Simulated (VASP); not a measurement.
# Ge (C2/m) in VASP: further runs

The runs below take Ge through single point, with PBEsol.

All numbers are computed with VASP 6.6.1; they aren't measurements. Logs are shortened: lines on timing, memory, paths and dates and some standing lists are left out, and cuts for length are marked.

**1. The cell of the first run**

It takes space group C2/m (No. 12, monoclinic). Conventional cell: a = 5.201 Å, b = 2.794 Å, c = 2.698 Å, α = 90.00°, β = 91.43°, γ = 90.00°. Within 3.6 Å of Ge (site symmetry 2/m) lie 8 Ge at 2.70 to 2.95 Å.

**2. Single point, PBEsol (strain +0.0250 x Voigt [0, 0, 0, 1, 0, 0])**

INCAR reads:

```
  ALGO = Normal
  EDIFF = 1E-6
  ENCUT = 520
  GGA = PS
  ISIF = 2
  ISMEAR = 0
  LASPH = True
  LCHARG = True
  LELF = True
  LREAL = False
  LVHAR = True
  LWAVE = False
  NBANDS = 13
  NELM = 60
  PREC = Accurate
  SIGMA = 0.15
```

KPOINTS reads:

```
k-points
0
Gamma
  20 20 18
```

POSCAR reads:

```
Ge
1.0
    1.3971490000     -2.6005160000     -0.0325064500
    1.3971490000      2.6005160000      0.0325064500
    0.0000000000      0.0337278875      2.6982310000
Ge
1
Direct
    0.5000000000      0.5000000000      0.0000000000
```

Potentials or basis: VASP PAW PBE potentials, release 64 (Ge_d).

Launch:

```sh
$ cat potpaw_PBE.64/Ge_d/POTCAR > POTCAR
$ mpirun -np 1 vasp_std > vasp.out
```

OUTCAR:

```text
EDIFF = 1E-6
   ENCUT = 520
   GGA = PS
   ISIF = 2
   ISMEAR = 0
   LASPH = True
   LREAL = False
   NELM = 60
   PREC = Accurate

 ion  position               nearest neighbor table
   1  0.500  0.500  0.000-

  LATTYP: Found a base centered monoclinic cell.
 ALAT       =     5.2014383148
 B/A-ratio  =     0.5372164065
 C/A-ratio  =     0.5187876175
 COS(beta)  =    -0.0249960944

  Lattice vectors:

 A1 = (  -1.3971490000,  -2.6005160000,  -0.0325064500)
 A2 = (   1.3971490000,  -2.6005160000,  -0.0325064500)
 A3 = (   0.0000000000,   0.0337278875,   2.6982310000)

Analysis of symmetry for initial positions (statically):
=====================================================================
 Subroutine PRICEL returns:
 Original cell was already a primitive cell.

 Routine SETGRP: Setting up the symmetry group for a
 base centered monoclinic supercell.

 Subroutine GETGRP returns: Found  4 space group operations
 (whereof  4 operations were pure point group operations)
 out of a pool of  4 trial point group operations.

The static configuration has the point symmetry C_2h.

Analysis of symmetry for dynamics (positions and initial velocities):
=====================================================================
 Subroutine PRICEL returns:
 Original cell was already a primitive cell.

 Routine SETGRP: Setting up the symmetry group for a
 base centered monoclinic supercell.

 Subroutine GETGRP returns: Found  4 space group operations
 (whereof  4 operations were pure point group operations)
 out of a pool of  4 trial point group operations.

The dynamic configuration has the point symmetry C_2h.

 Subroutine INISYM returns: Found  4 space group operations
 (whereof  4 operations are pure point group operations),
 and found     1 'primitive' translations

----------------------------------------------------------------------------------------

                                     Primitive cell

  volume of cell :      19.6039

  direct lattice vectors                    reciprocal lattice vectors
     1.397149000 -2.600516000 -0.032506450     0.357871637 -0.192299581  0.002403745
     1.397149000  2.600516000  0.032506450     0.357871637  0.192299581 -0.002403745
     0.000000000  0.033727887  2.698231000     0.000000000 -0.004633389  0.370671108

  length of vectors
     2.952247528  2.952247528  2.698441791     0.406272095  0.406272095  0.370700066

  position of ions in fractional coordinates (direct lattice)
[... 79 lines left out ...]
   EDIFFG = 0.1E-04   stopping-criterion for IOM
   NSW    =      0    number of steps for IOM
   IBRION =     -1    ionic relax: 0-MD 1-quasi-New 2-CG
   NFREE  =      0    steps in history (QN), initial steepest desc. (CG)
   ISIF   =      2    stress and relaxation
   ISYM   =      2    0-nonsym 1-usesym 2-fastsym
   POTIM  = 0.5000    time-step for ionic-motion
   TEBEG  =    0.0;   TEEND  =   0.0 temperature during run
   PSTRESS=    0.0 pullay stress
   NELECT =      14.0000    total number of electrons
   NUPDOWN=      -1.0000    fix difference up-down
   EMIN   =  10.00;   EMAX   =-10.00  energy-range for DOS
   EFERMI =   0.00;   METHOD = LEGACY
   ISMEAR =     0;   SIGMA  =   0.15  broadening in eV -4-tet -1-fermi 0-gaus
   EFERMI_NEDOS =   21; number of points for ismear=-14 and -15
   IALGO  =     38    algorithm
   IMIX   =      4    mixing-type and parameters
     AMIX     =   0.40;   BMIX     =  1.00
     AMIX_MAG =   1.60;   BMIX_MAG =  1.00
  volume/ion in A,a.u.               =      19.60       132.29
  Fermi-wavevector in a.u.,A,eV,Ry     =   1.463310  2.765255 29.133830  2.141276
  Thomas-Fermi vector in A             =   2.579420
   LORBIT       =      0    0 simple, 1 ext, 2 COOP (PROOUT), +10 PAW based schemes
   GGA     = PS    functional components
   LHFCALC =     F    Hartree Fock is set to
   AEXX    =    0.0000 exact exchange contribution
   IVDW    =     0    specifies the selected vdW correction
   LEPSILON=     F    determine dielectric tensor
   LRPA    =     F    only Hartree local field effects (RPA)
 non-spin polarized calculation
 Gauss-broadening in eV      SIGMA  =   0.15
  energy-cutoff  :      520.00
  volume of cell :       19.60
 maximum number of plane-waves:       541
 NGX is ok and might be reduce to    24

 number of electron      14.0000002 magnetization

 Free energy of the ion-electron system (eV)
  ---------------------------------------------------
  ext. energy  EPLUGINS =         0.00000000
  ---------------------------------------------------
  free energy    TOTEN  =        -4.73400638 eV

  energy without entropy =       -4.72951009  energy(sigma->0) =       -4.73175823

 E-fermi :   6.0946     XC(G=0): -11.1885

 val. band max:        6.0860866945   @ k =  -0.4500   0.2000   0.0000
 cond. band min:       6.0949318454   @ k =  -0.3500   0.3500   0.3333
 fundamental gap:      0.0088451509
 Fermi energy:         6.0946155794

 k-point     1 :       0.0000    0.0000    0.0000
  band No.  band energies     occupation
      1     -18.5848      2.00000
      2     -18.5215      2.00000
      3     -18.4705      2.00000
      4     -18.3695      2.00000
      5     -18.3519      2.00000
      6      -6.7939      2.00000
      7      12.7229      0.00000
      8      13.2222      0.00000
      9      14.7097      0.00000
     10      16.2635      0.00000
     11      18.5576      0.00000
     12      20.9126      0.00000
     13      21.0779      0.00000
[... 354 lines left out ...]
  band No.  band energies     occupation
      1     -18.5533      2.00000
      2     -18.4879      2.00000
      3     -18.4153      2.00000
      4     -18.3936      2.00000
      5     -18.3747      2.00000
      6      -4.2594      2.00000
      7       4.8514      2.00000
      8       9.4194      0.00000
      9      15.0086      0.00000
     10      15.2434      0.00000
     11      19.3830      0.00000
     12      25.8008      0.00000
     13      26.5409      0.00000

 [... further k-points ...]
[... 5 lines left out ...]
  --------------------------------------------------------------------------------------
  -------------------------------------------------------------------------------------
  Total       -0.4163882     -0.6041227     -0.5171369      0.0000000     -0.0910603      0.0000000
  in kB      -34.0302772    -49.3733067    -42.2641915      0.0000000     -7.4421104      0.0000000
  external PRESSURE =     -41.8892585 kB  Pullay stress =       0.0000000 kB

 VOLUME and BASIS-vectors are now :
 -----------------------------------------------------------------------------
  energy-cutoff  :      520.00
  volume of cell :       19.60
      direct lattice vectors                 reciprocal lattice vectors
     1.397149000 -2.600516000 -0.032506450     0.357871637 -0.192299581  0.002403745
     1.397149000  2.600516000  0.032506450     0.357871637  0.192299581 -0.002403745
     0.000000000  0.033727887  2.698231000     0.000000000 -0.004633389  0.370671108

 POSITION                                       TOTAL-FORCE (eV/Angst)
 -----------------------------------------------------------------------------------
      1.39715      0.00000      0.00000         0.000000      0.000000      0.000000
 -----------------------------------------------------------------------------------
    total drift:                               -0.000000     -0.000000     -0.000000

  FREE ENERGIE OF THE ION-ELECTRON SYSTEM (eV)
  ---------------------------------------------------
  free  energy   TOTEN  =        -4.7340063764 eV

  energy  without entropy=       -4.7295100853  energy(sigma->0) =       -4.73175823
```

It took 1.8 min on 1 thread of Intel Xeon 6975P-C (Granite Rapids), shared host; peak memory 0.52 GiB.

Results:

```yaml
Free_energy: -4.7340 eV
Pressure: -4.2 GPa
Band_gap_on_the_k_mesh: zero (bands 7 and 8 overlap by 9.64 eV)
```

Caveat: the cell differs from its parent crystal (strain +0.0250 x Voigt [0, 0, 0, 1, 0, 0]); the cell stands under tension; the PAW data sets were made with another functional, which shifts forces and pressure a little.

**3. Single point, PBEsol (strain +0.0125 x Voigt [0, 0, 0, 1, 0, 0])**

INCAR reads:

```
ALGO = Normal ; EDIFF = 1E-6
ENCUT = 520 ; GGA = PS
ISIF = 2 ; ISMEAR = 0
LASPH = True ; LCHARG = False
LREAL = False ; LWAVE = False
NBANDS = 13 ; NELM = 60
PREC = Accurate ; SIGMA = 0.15
```

KPOINTS is that of step 2.

POSCAR reads:

```
Ge
1.0
    1.3971490000     -2.6005160000     -0.0162532250
    1.3971490000      2.6005160000      0.0162532250
    0.0000000000      0.0168639438      2.6982310000
Ge
1
Direct
    0.5000000000      0.5000000000      0.0000000000
```

Potentials or basis: VASP PAW PBE potentials, release 64 (Ge_d).

Launch:

```sh
$ cat potpaw_PBE.64/Ge_d/POTCAR > POTCAR
$ mpirun -np 1 vasp_std > vasp.out
```

OUTCAR:

```text
EDIFF = 1E-6
   ENCUT = 520
   GGA = PS
   ISIF = 2
   ISMEAR = 0
   LASPH = True
   LREAL = False
   NELM = 60
   PREC = Accurate

 ion  position               nearest neighbor table
   1  0.500  0.500  0.000-

  LATTYP: Found a base centered monoclinic cell.
 ALAT       =     5.2011335817
 B/A-ratio  =     0.5372478819
 C/A-ratio  =     0.5187876175
 COS(beta)  =    -0.0124995118

  Lattice vectors:

 A1 = (  -1.3971490000,  -2.6005160000,  -0.0162532250)
 A2 = (   1.3971490000,  -2.6005160000,  -0.0162532250)
 A3 = (   0.0000000000,   0.0168639438,   2.6982310000)

Analysis of symmetry for initial positions (statically):
=====================================================================
 Subroutine PRICEL returns:
 Original cell was already a primitive cell.

 Routine SETGRP: Setting up the symmetry group for a
 base centered monoclinic supercell.

 Subroutine GETGRP returns: Found  4 space group operations
 (whereof  4 operations were pure point group operations)
 out of a pool of  4 trial point group operations.

The static configuration has the point symmetry C_2h.

Analysis of symmetry for dynamics (positions and initial velocities):
[... 161 lines left out ...]
 cond. band min:       6.0999833940   @ k =  -0.2500   0.2500   0.0000
 fundamental gap:      0.0073749196
 Fermi energy:         6.0935349131

 k-point     1 :       0.0000    0.0000    0.0000
  band No.  band energies     occupation
      1     -18.5863      2.00000
      2     -18.5229      2.00000
      3     -18.4720      2.00000
      4     -18.3707      2.00000
      5     -18.3532      2.00000
      6      -6.7946      2.00000
      7      12.7244      0.00000
      8      13.2085      0.00000
      9      14.7070      0.00000
     10      16.2559      0.00000
     11      18.5510      0.00000
     12      20.9091      0.00000
     13      21.0762      0.00000
[... 354 lines left out ...]
  band No.  band energies     occupation
      1     -18.5548      2.00000
      2     -18.4893      2.00000
      3     -18.4167      2.00000
      4     -18.3951      2.00000
      5     -18.3759      2.00000
      6      -4.2605      2.00000
      7       4.8499      2.00000
      8       9.4152      0.00000
      9      15.0132      0.00000
     10      15.2359      0.00000
     11      19.3696      0.00000
     12      25.8732      0.00000
     13      26.4628      0.00000

 [... further k-points ...]
[... 5 lines left out ...]
  --------------------------------------------------------------------------------------
  -------------------------------------------------------------------------------------
  Total       -0.4170933     -0.6080456     -0.5159012      0.0000000     -0.0436116      0.0000000
  in kB      -34.0839059    -49.6880953    -42.1582615      0.0000000     -3.5638382      0.0000000
  external PRESSURE =     -41.9767542 kB  Pullay stress =       0.0000000 kB

 VOLUME and BASIS-vectors are now :
 -----------------------------------------------------------------------------
  energy-cutoff  :      520.00
  volume of cell :       19.61
      direct lattice vectors                 reciprocal lattice vectors
     1.397149000 -2.600516000 -0.016253225     0.357871637 -0.192277045  0.001201732
     1.397149000  2.600516000  0.016253225     0.357871637  0.192277045 -0.001201732
     0.000000000  0.016863944  2.698231000     0.000000000 -0.002316423  0.370627668

 POSITION                                       TOTAL-FORCE (eV/Angst)
 -----------------------------------------------------------------------------------
      1.39715      0.00000      0.00000        -0.000000     -0.000000      0.000000
 -----------------------------------------------------------------------------------
    total drift:                               -0.000000     -0.000000     -0.000000

  FREE ENERGIE OF THE ION-ELECTRON SYSTEM (eV)
  ---------------------------------------------------
  free  energy   TOTEN  =        -4.7347802112 eV

  energy  without entropy=       -4.7301177683  energy(sigma->0) =       -4.73244899
```

Run time: 99 s. Hardware: 1 thread of Intel Xeon 6975P-C (Granite Rapids), shared host; peak memory 0.52 GiB.

Results:

| Item | Value |
| --- | --- |
| Free energy | -4.7348 eV |
| Pressure | -4.2 GPa |
| Band gap on the k mesh | zero (bands 7 and 8 overlap by 9.64 eV) |

Levels at points of the mesh, in eV from the Fermi level:
| k point | band 4 | band 5 | band 6 | band 7 | band 8 | band 9 | band 10 | band 11 |
| --- | --- | --- | --- | --- | --- | --- | --- | --- |
| (0.00, 0.00, 0.00) | -24.46 | -24.45 | -12.89 | 6.63 | 7.11 | 8.61 | 10.16 | 12.46 |
| (0.50, 0.00, 0.00) | -24.47 | -24.47 | -7.82 | -5.32 | 3.42 | 7.44 | 10.50 | 16.39 |
| (0.50, 0.50, 0.00) | -24.48 | -24.45 | -8.68 | -5.53 | 5.19 | 9.12 | 9.83 | 15.66 |
| (0.00, 0.00, 0.50) | -24.51 | -24.48 | -9.11 | -5.72 | 9.93 | 11.43 | 16.00 | 16.05 |
| (0.50, 0.00, 0.50) | -24.47 | -24.38 | -3.67 | -2.25 | -1.62 | 3.59 | 6.29 | 11.59 |
| (0.50, 0.50, 0.50) | -24.47 | -24.39 | -4.63 | -2.46 | -2.21 | 3.21 | 8.07 | 13.42 |

Caveat: the cell differs from its parent crystal (strain +0.0125 x Voigt [0, 0, 0, 1, 0, 0]); the cell stands under tension; the PAW data sets were made with another functional, which shifts forces and pressure a little.
